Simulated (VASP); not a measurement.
# Te (C2/m) in VASP: single point with LDA

Aim: the single point of Te with LDA.

Program: VASP 6.6.1. These are calculated values, not measurements. Logs are shortened: lines on timing, memory, paths and dates and some standing lists are left out, and cuts for length are marked.

### 1 The cell of the first run

The typed cell holds 3 atoms: a = 4.429 Å, b = 4.429 Å, c = 5.433 Å, α = 89.98°, β = 89.98°, γ = 60.03°.

This isn't the form of Te at room conditions, which is trigonal, of chains.

### 2 Single point, LDA

Input file INCAR:

```
SYSTEM = Te
ALGO = Normal
EDIFF = 1E-6
ENCUT = 520
ISIF = 2
ISMEAR = -1
LASPH = .TRUE.
LCHARG = .TRUE.
LELF = .TRUE.
LREAL = .FALSE.
LVHAR = .TRUE.
LWAVE = .FALSE.
NBANDS = 16
NELM = 60
PREC = Accurate
SIGMA = 0.15
```

Input file KPOINTS:

```
k-points
0
G
  12 12 8
  0 0 0
```

Input file POSCAR:

```
Te
1.0
    3.8349102188     -2.2156978994      0.0313305916
    3.8349102188      2.2156978994      0.0313305916
   -0.0416864549      0.0000000000      5.4326978353
Te
3
Direct
    0.6666664703      0.6666664703      0.6666661679
    0.3333335297      0.3333335297      0.3333338321
    0.0000000000      0.0000000000      0.0000000000
```

Potentials or basis: VASP PAW LDA potentials, release 64 (Te).

The run is started by

```sh
> cat potpaw_LDA.64/Te/POTCAR > POTCAR
> mpirun -np 1 vasp_std > vasp.out
```

OUTCAR:

```text
SYSTEM = Te
   EDIFF = 1E-6
   ENCUT = 520
   ISIF = 2
   ISMEAR = -1
   LASPH = .TRUE.
   LREAL = .FALSE.
   NELM = 60
   PREC = Accurate

 ion  position               nearest neighbor table
   1  0.667  0.667  0.667-   2 3.13   2 3.13   3 3.13   3 3.13   2 3.13   3 3.13
   2  0.333  0.333  0.333-   1 3.13   1 3.13   3 3.13   3 3.13   1 3.13   3 3.13
   3  0.000  0.000  0.000-   1 3.13   1 3.13   2 3.13   2 3.13   1 3.13   2 3.13

  LATTYP: Found a base centered monoclinic cell.
 ALAT       =     7.6700763992
 B/A-ratio  =     0.5777511941
 C/A-ratio  =     0.7083185989
 COS(beta)  =    -0.0004965547

  Lattice vectors:

 A1 = (  -3.8349102188,   2.2156978994,  -0.0313305916)
 A2 = (  -3.8349102188,  -2.2156978994,  -0.0313305916)
 A3 = (  -0.0416864549,   0.0000000000,   5.4326978353)

Analysis of symmetry for initial positions (statically):
=====================================================================
 Subroutine PRICEL returns following result:

  LATTYP: Found a base centered monoclinic cell.
 ALAT       =     4.4323428988
 B/A-ratio  =     0.9997863207
 C/A-ratio  =     0.7070350733
 COS(beta)  =    -0.0017796878

  Lattice vectors:

 A1 = (   1.2922018618,  -2.2156978994,  -1.8004503040)
 A2 = (   1.2921974059,   2.2156978994,  -1.8004584699)
 A3 = (   2.5427128129,   0.0000000000,   1.8317890615)

   3 primitive cells build up your supercell.

 Routine SETGRP: Setting up the symmetry group for a
 base centered monoclinic supercell.

 Subroutine GETGRP returns: Found  4 space group operations
 (whereof  4 operations were pure point group operations)
 out of a pool of  4 trial point group operations.

The static configuration has the point symmetry C_2h.

Analysis of symmetry for dynamics (positions and initial velocities):
=====================================================================
 Subroutine PRICEL returns following result:

  LATTYP: Found a base centered monoclinic cell.
 ALAT       =     4.4323428988
 B/A-ratio  =     0.9997863207
 C/A-ratio  =     0.7070350733
 COS(beta)  =    -0.0017796878

  Lattice vectors:

 A1 = (   1.2922018618,  -2.2156978994,  -1.8004503040)
 A2 = (   1.2921974059,   2.2156978994,  -1.8004584699)
 A3 = (   2.5427128129,   0.0000000000,   1.8317890615)

   3 primitive cells build up your supercell.

 Routine SETGRP: Setting up the symmetry group for a
 base centered monoclinic supercell.

 Subroutine GETGRP returns: Found  4 space group operations
 (whereof  4 operations were pure point group operations)
 out of a pool of  4 trial point group operations.

The dynamic configuration has the point symmetry C_2h.

 Subroutine INISYM returns: Found  4 space group operations
 (whereof  4 operations are pure point group operations),
 and found     3 'primitive' translations

----------------------------------------------------------------------------------------

                                     Primitive cell

  volume of cell :      30.7764

  direct lattice vectors                    reciprocal lattice vectors
     1.292201862 -2.215697899 -1.800450304     0.131876827 -0.225662738 -0.183058685
     1.292197406  2.215697899 -1.800458470     0.131876827  0.225662328 -0.183058685
     2.542712813  0.000000000  1.831789061     0.259241870  0.000000604  0.186059837

  length of vectors
     3.133803461  3.133806315  3.133821886     0.319101317  0.319101028  0.319099687

  position of ions in fractional coordinates (direct lattice)
     0.000000907  0.000000907  0.999997326

  ion indices of the primitive-cell ions
   primitive index   ion index
                 1           1

----------------------------------------------------------------------------------------

 KPOINTS: k-points

Automatic generation of k-mesh.
 Grid dimensions read from file:
 generate k-points for:   12   12    8

 Generating k-lattice:

  Cartesian coordinates                     Fractional coordinates (reciprocal lattice)
     0.010864415 -0.018805211  0.000083365     0.083333333  0.000000000  0.000000000
     0.010864415  0.018805211  0.000083365     0.000000000  0.083333333  0.000000000
    -0.000187967  0.000000000  0.023007384    -0.000000000 -0.000000000  0.125000000

  Length of vectors
     0.021718159  0.021718159  0.023008152

  Shift w.r.t. Gamma in fractional coordinates (k-lattice)
     0.000000000  0.000000000  0.000000000

 Subroutine IBZKPT returns following result:
 ===========================================

 Found    320 irreducible k-points:

 Following reciprocal coordinates:
            Coordinates               Weight
  0.000000  0.000000  0.000000      1.000000
  0.083333  0.000000  0.000000      4.000000
  0.166667  0.000000  0.000000      4.000000
  0.250000  0.000000  0.000000      4.000000
  0.333333  0.000000  0.000000      4.000000
  0.416667 -0.000000  0.000000      4.000000
[... 16 lines left out ...]
  0.500000  0.166667  0.000000      4.000000
 -0.416667  0.166667 -0.000000      4.000000
 [... further k-points ...]
   k-points           NKPTS =    320   k-points in BZ     NKDIM =    320   number of bands    NBANDS=     16
   number of dos      NEDOS =    301   number of ions     NIONS =      3
   total plane-waves  NPLWV =  51840
   dimension x,y,z NGX =    36 NGY =   36 NGZ =   40
   dimension x,y,z NGXF=    72 NGYF=   72 NGZF=   80
   ions per type =               3
   NGX,Y,Z   is equivalent  to a cutoff of  13.51, 13.51, 12.24 a.u.
   NGXF,Y,Z  is equivalent  to a cutoff of  27.03, 27.03, 24.48 a.u.
 SYSTEM =  Te
   PREC   = accura    normal or accurate (medium, high low for compatibility)
   ISTART =      0    job   : 0-new  1-cont  2-samecut
   ICHARG =      2    charge: 1-file 2-atom 10-const
   ISPIN  =      1    spin polarized calculation?
   LNONCOLLINEAR =      F non collinear calculations
   LSORBIT =      F    spin-orbit coupling
   LASPH  =      T    aspherical Exc in radial PAW
   ENCUT  =  520.0 eV  38.22 Ry    6.18 a.u.   8.24  8.24 10.10*2*pi/ulx,y,z
   NELM   =     60;   NELMIN=  2; NELMDL= -5     # of ELM steps
   EDIFF  = 0.1E-05   stopping-criterion for ELM
   LREAL  =      F    real-space projection
   EDIFFG = 0.1E-04   stopping-criterion for IOM
   NSW    =      0    number of steps for IOM
   IBRION =     -1    ionic relax: 0-MD 1-quasi-New 2-CG
   NFREE  =      0    steps in history (QN), initial steepest desc. (CG)
   ISIF   =      2    stress and relaxation
   ISYM   =      2    0-nonsym 1-usesym 2-fastsym
   POTIM  = 0.5000    time-step for ionic-motion
   TEBEG  =    0.0;   TEEND  =   0.0 temperature during run
   PSTRESS=    0.0 pullay stress
   NELECT =      18.0000    total number of electrons
   NUPDOWN=      -1.0000    fix difference up-down
   EMIN   =  10.00;   EMAX   =-10.00  energy-range for DOS
   EFERMI =   0.00;   METHOD = LEGACY
   ISMEAR =    -1;   SIGMA  =   0.15  broadening in eV -4-tet -1-fermi 0-gaus
   EFERMI_NEDOS =   21; number of points for ismear=-14 and -15
   IALGO  =     38    algorithm
   IMIX   =      4    mixing-type and parameters
     AMIX     =   0.40;   BMIX     =  1.00
     AMIX_MAG =   1.60;   BMIX_MAG =  1.00
  volume/ion in A,a.u.               =      30.78       207.69
  Fermi-wavevector in a.u.,A,eV,Ry     =   0.949262  1.793845 12.260191  0.901099
  Thomas-Fermi vector in A             =   2.077528
   LORBIT       =      0    0 simple, 1 ext, 2 COOP (PROOUT), +10 PAW based schemes
   GGA     = CA    functional components
   LHFCALC =     F    Hartree Fock is set to
   AEXX    =    0.0000 exact exchange contribution
   IVDW    =     0    specifies the selected vdW correction
   LEPSILON=     F    determine dielectric tensor
   LRPA    =     F    only Hartree local field effects (RPA)
 non-spin polarized calculation
  energy-cutoff  :      520.00
  volume of cell :       92.33
 maximum number of plane-waves:      2520
 NGX is ok and might be reduce to    36

 number of electron      17.9999998 magnetization

 Free energy of the ion-electron system (eV)
  ---------------------------------------------------
  ext. energy  EPLUGINS =         0.00000000
  ---------------------------------------------------
  free energy    TOTEN  =       -11.41935624 eV

  energy without entropy =      -11.29433639  energy(sigma->0) =      -11.35684632

 E-fermi :   7.1136     XC(G=0):  -9.7502

 val. band max:        7.1092505685   @ k =  -0.4167   0.0833   0.1250
 cond. band min:       7.1340842830   @ k =   0.5000   0.4167   0.1250
 fundamental gap:      0.0248337145
 Fermi energy:         7.1136384645

 k-point     1 :       0.0000    0.0000    0.0000
  band No.  band energies     occupation
      1      -6.9912      2.00000
      2      -3.2250      2.00000
      3      -3.2250      2.00000
      4       4.3651      2.00000
      5       4.3652      2.00000
      6       4.3698      2.00000
[... 8 lines left out ...]
     15      13.0942      0.00000
     16      13.0943      0.00000

 k-point     2 :       0.0833    0.0000    0.0000
  band No.  band energies     occupation
      1      -6.9324      2.00000
      2      -3.2420      2.00000
      3      -3.2282      2.00000
      4       3.3831      2.00000
      5       3.8200      2.00000
      6       3.9958      2.00000
[... 8 lines left out ...]
     15      12.9536      0.00000
     16      13.2917      0.00000

 k-point     3 :       0.1667    0.0000    0.0000
  band No.  band energies     occupation
      1      -6.7572      2.00000
      2      -3.3337      2.00000
      3      -3.2234      2.00000
      4       2.5547      2.00000
      5       3.3322      2.00000
      6       3.4551      2.00000
[... 8 lines left out ...]
     15      12.8328      0.00000
     16      13.8378      0.00000

 k-point     4 :       0.2500    0.0000    0.0000
  band No.  band energies     occupation
      1      -6.4698      2.00000
      2      -3.5656      2.00000
      3      -3.2033      2.00000
      4       2.0776      2.00000
      5       2.9313      2.00000
      6       3.0022      2.00000
[... 8 lines left out ...]
     15      13.0354      0.00000
     16      14.6399      0.00000
[... 324 lines left out ...]
 k-point    22 :       0.4167    0.1667    0.0000
  band No.  band energies     occupation
      1      -5.9133      2.00000
      2      -3.8463      2.00000
      3      -3.5173      2.00000
      4       2.0958      2.00000
      5       2.1660      2.00000
      6       3.6268      2.00000
[... 8 lines left out ...]
     15      14.3997      0.00000
     16      15.4313      0.00000

 k-point    23 :       0.5000    0.1667    0.0000
  band No.  band energies     occupation
      1      -5.4396      2.00000
      2      -4.3512      2.00000
      3      -3.5467      2.00000
      4       2.3338      2.00000
      5       2.4019      2.00000
      6       3.0860      2.00000
[... 8 lines left out ...]
     15      14.3098      0.00000
     16      15.4933      0.00000

 k-point    24 :      -0.4167    0.1667   -0.0000
  band No.  band energies     occupation
      1      -4.9049      2.00000
      2      -4.9043      2.00000
      3      -3.5569      2.00000
      4       2.6060      2.00000
      5       2.6883      2.00000
      6       2.9914      2.00000
[... 8 lines left out ...]
     15      13.0702      0.00000
     16      16.2710      0.00000

 [... further k-points ...]
[... 5 lines left out ...]
  --------------------------------------------------------------------------------------
  -------------------------------------------------------------------------------------
  Total        0.0485889      0.0481488      0.0488029      0.0000000      0.0000000     -0.0001838
  in kB        0.8431577      0.8355220      0.8468723      0.0000000      0.0000000     -0.0031891
  external PRESSURE =       0.8418507 kB  Pullay stress =       0.0000000 kB

 VOLUME and BASIS-vectors are now :
 -----------------------------------------------------------------------------
  energy-cutoff  :      520.00
  volume of cell :       92.33
      direct lattice vectors                 reciprocal lattice vectors
     3.834910219 -2.215697899  0.031330592     0.130372976 -0.225662533  0.001000385
     3.834910219  2.215697899  0.031330592     0.130372976  0.225662533  0.001000385
    -0.041686455  0.000000000  5.432697835    -0.001503733  0.000000000  0.184059071

 POSITION                                       TOTAL-FORCE (eV/Angst)
 -----------------------------------------------------------------------------------
      5.08542      0.00000      3.66357         0.000000     -0.000000      0.000000
      2.54271      0.00000      1.83179        -0.000000      0.000000     -0.000000
      0.00000      0.00000      0.00000        -0.000000      0.000000      0.000000
 -----------------------------------------------------------------------------------
    total drift:                               -0.000000      0.000000      0.000000

  FREE ENERGIE OF THE ION-ELECTRON SYSTEM (eV)
  ---------------------------------------------------
  free  energy   TOTEN  =       -11.4193562421 eV

  energy  without entropy=      -11.2943363883  energy(sigma->0) =      -11.35684632
```

It took 1.9 min on 1 thread of Intel Xeon 6975P-C (Granite Rapids), shared host; peak memory 0.46 GiB.

Results:

```yaml
Free_energy: -11.4194 eV
Pressure: 0.1 GPa
Band_gap_on_the_k_mesh: zero (bands 9 and 10 overlap by 1.70 eV)
```

Caveat: spin-orbit coupling is left out, which moves the levels of the heavy elements.

The gap in the log of VASP goes by the Fermi energy; the results here count the filled bands.